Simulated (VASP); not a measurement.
# GaN (P6_3mc) in VASP: further runs

The runs below take GaN through single point, with LDA.

Program: VASP 6.6.1. These are calculated values, not measurements. Logs are shortened: lines on timing, memory, paths and dates and some standing lists are left out, and cuts for length are marked.

## 1. The cell of the first run

Symmetry: P6_3mc, No. 186, hexagonal system. Conventional cell: a = 3.190 Å, b = 3.190 Å, c = 5.190 Å, α = 90.00°, β = 90.00°, γ = 120.00°. Ga (site symmetry 3m) has 4 N at 1.95 to 1.96 Å within 2.6 Å. N (site symmetry 3m) has 4 Ga at 1.95 to 1.96 Å within 2.6 Å.

## 2. Single point, LDA

INCAR reads:

```
SYSTEM = GaN
PREC = Accurate
ENCUT = 600
EDIFF = 1E-6
ISMEAR = 0
SIGMA = 0.1
LREAL = .FALSE.
LASPH = .TRUE.
NELM = 120
ALGO = Normal
ISIF = 2
LWAVE = .FALSE.
LCHARG = .FALSE.
NBANDS = 26
GGA_COMPAT = .FALSE.
```

KPOINTS reads:

```
regular mesh
0
G
  6 6 4
  0 0 0
```

POSCAR reads:

```
GaN
1.0
    3.1900000000      0.0000000000      0.0000000000
   -1.5950000000      2.7626210000      0.0000000000
    0.0000000000      0.0000000000      5.1900000000
Ga N
2 2
Direct
    0.3333333000      0.6666667000      0.0000000000
    0.6666667000      0.3333333000      0.5000000000
    0.3333333000      0.6666667000      0.3770000000
    0.6666667000      0.3333333000      0.8770000000
```

Potentials or basis: VASP PAW LDA potentials, release 64 (Ga_d, N).

On the command line:

```bash
$ cat potpaw_LDA.64/Ga_d/POTCAR potpaw_LDA.64/N/POTCAR > POTCAR
$ mpirun -np 1 vasp_std > vasp.out
```

OUTCAR:

```text
SYSTEM = GaN
   PREC = Accurate
   ENCUT = 600
   EDIFF = 1E-6
   ISMEAR = 0
   LREAL = .FALSE.
   LASPH = .TRUE.
   NELM = 120
   ISIF = 2

 ion  position               nearest neighbor table
   1  0.333  0.667  0.000-   4 1.95   4 1.95   4 1.95   3 1.96
   2  0.667  0.333  0.500-   3 1.95   3 1.95   3 1.95   4 1.96
   3  0.333  0.667  0.377-   2 1.95   2 1.95   2 1.95   1 1.96
   4  0.667  0.333  0.877-   1 1.95   1 1.95   1 1.95   2 1.96

  LATTYP: Found a hexagonal cell.
 ALAT       =     3.1900000000
 C/A-ratio  =     1.6269592476

  Lattice vectors:

 A1 = (   3.1900000000,   0.0000000000,   0.0000000000)
 A2 = (  -1.5950000000,   2.7626210000,   0.0000000000)
 A3 = (   0.0000000000,   0.0000000000,   5.1900000000)

Analysis of symmetry for initial positions (statically):
=====================================================================
 Subroutine PRICEL returns:
 Original cell was already a primitive cell.

 Routine SETGRP: Setting up the symmetry group for a
 hexagonal supercell.

 Subroutine GETGRP returns: Found 12 space group operations
 (whereof  6 operations were pure point group operations)
 out of a pool of 24 trial point group operations.

The static configuration has the point symmetry C_3v.
 The point group associated with its full space group is C_6v.

Analysis of symmetry for dynamics (positions and initial velocities):
=====================================================================
 Subroutine PRICEL returns:
 Original cell was already a primitive cell.

 Routine SETGRP: Setting up the symmetry group for a
 hexagonal supercell.

 Subroutine GETGRP returns: Found 12 space group operations
 (whereof  6 operations were pure point group operations)
 out of a pool of 24 trial point group operations.

The dynamic configuration has the point symmetry C_3v.
 The point group associated with its full space group is C_6v.

 Subroutine INISYM returns: Found 12 space group operations
 (whereof  6 operations are pure point group operations),
 and found     1 'primitive' translations

----------------------------------------------------------------------------------------

                                     Primitive cell

  volume of cell :      45.7382

  direct lattice vectors                    reciprocal lattice vectors
     3.190000000  0.000000000  0.000000000     0.313479624  0.180987548  0.000000000
    -1.595000000  2.762621000  0.000000000     0.000000000  0.361975095  0.000000000
     0.000000000  0.000000000  5.190000000     0.000000000  0.000000000  0.192678227

  length of vectors
     3.190000000  3.189999967  5.190000000     0.361975092  0.361975095  0.192678227

  position of ions in fractional coordinates (direct lattice)
     0.333333300  0.666666700  0.000000000
     0.666666700  0.333333300  0.500000000
     0.333333300  0.666666700  0.377000000
     0.666666700  0.333333300  0.877000000

  ion indices of the primitive-cell ions
   primitive index   ion index
                 1           1
                 2           2
                 3           3
                 4           4

----------------------------------------------------------------------------------------

 KPOINTS: regular mesh

Automatic generation of k-mesh.
 Grid dimensions read from file:
 generate k-points for:    6    6    4

 Generating k-lattice:

  Cartesian coordinates                     Fractional coordinates (reciprocal lattice)
     0.052246604  0.030164591  0.000000000     0.166666667  0.000000000  0.000000000
     0.000000000  0.060329183  0.000000000     0.000000000  0.166666667  0.000000000
     0.000000000  0.000000000  0.048169557     0.000000000  0.000000000  0.250000000

  Length of vectors
     0.060329182  0.060329183  0.048169557

  Shift w.r.t. Gamma in fractional coordinates (k-lattice)
     0.000000000  0.000000000  0.000000000

 Subroutine IBZKPT returns following result:
 ===========================================

 Found     21 irreducible k-points:

 Following reciprocal coordinates:
            Coordinates               Weight
  0.000000  0.000000  0.000000      1.000000
  0.166667 -0.000000  0.000000      6.000000
  0.333333 -0.000000  0.000000      6.000000
  0.500000 -0.000000  0.000000      3.000000
  0.166667  0.166667  0.000000      6.000000
  0.333333  0.166667  0.000000     12.000000
[... 13 lines left out ...]
  0.333333  0.166667  0.500000     12.000000
  0.333333  0.333333  0.500000      2.000000
   k-points           NKPTS =     21   k-points in BZ     NKDIM =     21   number of bands    NBANDS=     26
   number of dos      NEDOS =    301   number of ions     NIONS =      4
   total plane-waves  NPLWV =  32928
   dimension x,y,z NGX =    28 NGY =   28 NGZ =   42
   dimension x,y,z NGXF=    56 NGYF=   56 NGZF=   84
   ions per type =               2   2
   NGX,Y,Z   is equivalent  to a cutoff of  14.59, 14.59, 13.45 a.u.
   NGXF,Y,Z  is equivalent  to a cutoff of  29.18, 29.18, 26.91 a.u.
 SYSTEM =  GaN
   PREC   = accura    normal or accurate (medium, high low for compatibility)
   ISTART =      0    job   : 0-new  1-cont  2-samecut
   ICHARG =      2    charge: 1-file 2-atom 10-const
   ISPIN  =      1    spin polarized calculation?
   LNONCOLLINEAR =      F non collinear calculations
   LSORBIT =      F    spin-orbit coupling
   LASPH  =      T    aspherical Exc in radial PAW
   ENCUT  =  600.0 eV  44.10 Ry    6.64 a.u.   6.37  6.37 10.37*2*pi/ulx,y,z
   NELM   =    120;   NELMIN=  2; NELMDL= -5     # of ELM steps
   EDIFF  = 0.1E-05   stopping-criterion for ELM
   LREAL  =      F    real-space projection
   EDIFFG = 0.1E-04   stopping-criterion for IOM
   NSW    =      0    number of steps for IOM
   IBRION =     -1    ionic relax: 0-MD 1-quasi-New 2-CG
   NFREE  =      0    steps in history (QN), initial steepest desc. (CG)
   ISIF   =      2    stress and relaxation
   ISYM   =      2    0-nonsym 1-usesym 2-fastsym
   POTIM  = 0.5000    time-step for ionic-motion
   TEBEG  =    0.0;   TEEND  =   0.0 temperature during run
   PSTRESS=    0.0 pullay stress
   NELECT =      36.0000    total number of electrons
   NUPDOWN=      -1.0000    fix difference up-down
   EMIN   =  10.00;   EMAX   =-10.00  energy-range for DOS
   EFERMI =   0.00;   METHOD = LEGACY
   ISMEAR =     0;   SIGMA  =   0.10  broadening in eV -4-tet -1-fermi 0-gaus
   EFERMI_NEDOS =   21; number of points for ismear=-14 and -15
   IALGO  =     38    algorithm
   IMIX   =      4    mixing-type and parameters
     AMIX     =   0.40;   BMIX     =  1.00
     AMIX_MAG =   1.60;   BMIX_MAG =  1.00
  volume/ion in A,a.u.               =      11.43        77.16
  Fermi-wavevector in a.u.,A,eV,Ry     =   1.511527  2.856372 31.085415  2.284714
  Thomas-Fermi vector in A             =   2.621572
   LORBIT       =      0    0 simple, 1 ext, 2 COOP (PROOUT), +10 PAW based schemes
   GGA     = CA    functional components
   LHFCALC =     F    Hartree Fock is set to
   AEXX    =    0.0000 exact exchange contribution
   IVDW    =     0    specifies the selected vdW correction
   LEPSILON=     F    determine dielectric tensor
   LRPA    =     F    only Hartree local field effects (RPA)
 non-spin polarized calculation
 Gauss-broadening in eV      SIGMA  =   0.10
  energy-cutoff  :      600.00
  volume of cell :       45.74
 maximum number of plane-waves:      1550
 NGX is ok and might be reduce to    28

 number of electron      35.9999996 magnetization

 Free energy of the ion-electron system (eV)
  ---------------------------------------------------
  ext. energy  EPLUGINS =         0.00000000
  ---------------------------------------------------
  free energy    TOTEN  =       -27.88495945 eV

  energy without entropy =      -27.88495945  energy(sigma->0) =      -27.88495945

 E-fermi :   5.4754     XC(G=0): -12.1151

 val. band max:        5.0556491586   @ k =   0.0000   0.0000   0.0000
 cond. band min:       6.9783598165   @ k =   0.0000   0.0000   0.0000
 fundamental gap:      1.9227106579
 Fermi energy:         5.4753982344

 k-point     1 :       0.0000    0.0000    0.0000
  band No.  band energies     occupation
      1     -10.7821      2.00000
      2      -9.9223      2.00000
      3      -8.4939      2.00000
      4      -8.4789      2.00000
      5      -8.4789      2.00000
      6      -8.4184      2.00000
[... 18 lines left out ...]
     25      16.5683      0.00000
     26      16.5683      0.00000

 k-point     2 :       0.1667   -0.0000    0.0000
  band No.  band energies     occupation
      1     -10.5267      2.00000
      2      -9.8669      2.00000
      3      -8.4637      2.00000
      4      -8.4443      2.00000
      5      -8.3982      2.00000
      6      -8.3676      2.00000
[... 18 lines left out ...]
     25      16.2379      0.00000
     26      17.0860      0.00000

 k-point     3 :       0.3333   -0.0000    0.0000
  band No.  band energies     occupation
      1     -10.0822      2.00000
      2      -9.7961      2.00000
      3      -8.4267      2.00000
      4      -8.4083      2.00000
      5      -8.3273      2.00000
      6      -8.2679      2.00000
[... 18 lines left out ...]
     25      16.4874      0.00000
     26      18.0052      0.00000

 k-point     4 :       0.5000   -0.0000    0.0000
  band No.  band energies     occupation
      1      -9.9281      2.00000
      2      -9.7772      2.00000
      3      -8.4305      2.00000
      4      -8.4063      2.00000
      5      -8.3112      2.00000
      6      -8.2688      2.00000
[... 18 lines left out ...]
     25      17.2957      0.00000
     26      18.1569      0.00000
[... 409 lines left out ...]
      1      -9.9045      2.00000
      2      -9.9045      2.00000
      3      -8.3948      2.00000
      4      -8.3948      2.00000
      5      -8.3691      2.00000
      6      -8.3691      2.00000
[... 18 lines left out ...]
     25      16.6280      0.00000
     26      16.6280      0.00000

 k-point    20 :       0.3333    0.1667    0.5000
  band No.  band energies     occupation
      1      -9.7936      2.00000
      2      -9.7936      2.00000
      3      -8.3979      2.00000
      4      -8.3979      2.00000
      5      -8.3291      2.00000
      6      -8.3291      2.00000
[... 18 lines left out ...]
     25      17.2984      0.00000
     26      17.2984      0.00000

 k-point    21 :       0.3333    0.3333    0.5000
  band No.  band energies     occupation
      1      -9.7627      2.00000
      2      -9.7627      2.00000
      3      -8.3612      2.00000
      4      -8.3612      2.00000
      5      -8.3450      2.00000
      6      -8.3450      2.00000
[... 18 lines left out ...]
     25      18.8875      0.00000
     26      18.8968      0.00000

------------------------ aborting loop because EDIFF is reached ----------------------------------------

  FORCE on cell =-STRESS in cart. coord.  units (eV):
  Direction    XX          YY          ZZ          XY          YZ          ZX
  --------------------------------------------------------------------------------------
  -------------------------------------------------------------------------------------
  Total       -1.6262818     -1.6262817     -1.5059690      0.0000000      0.0000000     -0.0000000
  in kB      -56.9674831    -56.9674815    -52.7530111      0.0000000      0.0000000     -0.0000000
  external PRESSURE =     -55.5626586 kB  Pullay stress =       0.0000000 kB

 VOLUME and BASIS-vectors are now :
 -----------------------------------------------------------------------------
  energy-cutoff  :      600.00
  volume of cell :       45.74
      direct lattice vectors                 reciprocal lattice vectors
     3.190000000  0.000000000  0.000000000     0.313479624  0.180987548  0.000000000
    -1.595000000  2.762621000  0.000000000     0.000000000  0.361975095  0.000000000
     0.000000000  0.000000000  5.190000000     0.000000000  0.000000000  0.192678227

 POSITION                                       TOTAL-FORCE (eV/Angst)
 -----------------------------------------------------------------------------------
     -0.00000      1.84175      0.00000        -0.000000     -0.000000      0.010483
      1.59500      0.92087      2.59500         0.000000     -0.000000      0.010483
     -0.00000      1.84175      1.95663        -0.000000     -0.000000     -0.010483
      1.59500      0.92087      4.55163         0.000000      0.000000     -0.010483
 -----------------------------------------------------------------------------------
    total drift:                               -0.000105      0.000061     -0.000000

  FREE ENERGIE OF THE ION-ELECTRON SYSTEM (eV)
  ---------------------------------------------------
  free  energy   TOTEN  =       -27.8849594539 eV

  energy  without entropy=      -27.8849594539  energy(sigma->0) =      -27.88495945
```

It took 35 s on 1 thread of Intel Xeon 8481C, shared host; peak memory 0.16 GiB.

What came out:

* Free energy: -27.8850 eV
* Pressure: -5.6 GPa
* Largest force: 0.010 eV/Å
* Band gap on the k mesh: 1.92 eV

Forces in eV/Å, atoms in the order of the input:
```
Ga   0.000  0.000  0.010
Ga   0.000  0.000  0.010
N    0.000  0.000 -0.010
N    0.000  0.000 -0.010
```

Stress tensor (GPa, compression positive):
```
-5.70  0.00  0.00
 0.00 -5.70  0.00
 0.00  0.00 -5.28
```

Caveat: the cell stands under tension.

## 3. Single point, LDA

This run uses another cell than the first one, of 11.05 Å³/atom.

INCAR reads:

```
  PREC = Accurate
  ENCUT = 600
  EDIFF = 1E-6
  ISMEAR = 0
  SIGMA = 0.02
  LREAL = False
  LASPH = True
  NELM = 120
  ALGO = Normal
  ISIF = 2
  LWAVE = False
  LCHARG = True
  LELF = True
  LVHAR = True
  NBANDS = 26
  GGA_COMPAT = False
```

KPOINTS reads:

```
regular mesh
0
Gamma
  12 12 6
```

POSCAR reads:

```
GaN
1.0
    3.1516476681      0.0000000000      0.0000000000
   -1.5758238340      2.7294069443      0.0000000000
    0.0000000000      0.0000000000      5.1383218565
Ga N
2 2
Direct
    0.3333333333      0.6666666667      0.0003010955
    0.6666666667      0.3333333333      0.5003010955
    0.3333333333      0.6666666667      0.3766989045
    0.6666666667      0.3333333333      0.8766989045
```

Potentials or basis: VASP PAW LDA potentials, release 64 (Ga_d, N).

On the command line:

```bash
$ cat potpaw_LDA.64/Ga_d/POTCAR potpaw_LDA.64/N/POTCAR > POTCAR
$ mpirun -np 1 vasp_std > vasp.out
```

It took 1.8 min on 1 thread of Intel Xeon 8481C, shared host; peak memory 0.21 GiB.

Results (log left out):

```
Free energy            : -27.9105 eV
Pressure               : 1.0 GPa
Band gap on the k mesh : 2.15 eV
```

Levels at points of the mesh, in eV from the valence-band top:
| k point | band 15 | band 16 | band 17 | band 18 | band 19 | band 20 | band 21 | band 22 |
| --- | --- | --- | --- | --- | --- | --- | --- | --- |
| (0.00, 0.00, 0.00) | -1.08 | -0.05 | 0.00 | 0.00 | 2.15 | 4.38 | 9.22 | 9.90 |
| (0.50, 0.00, 0.00) | -4.41 | -2.88 | -2.34 | -1.05 | 5.00 | 5.66 | 5.99 | 8.72 |
| (0.00, 0.00, 0.50) | -0.56 | -0.56 | -0.56 | -0.56 | 4.41 | 4.41 | 8.47 | 8.47 |
| (0.50, 0.00, 0.50) | -2.04 | -2.04 | -1.99 | -1.99 | 4.39 | 4.39 | 7.81 | 7.81 |

[end of part 1 of 2]
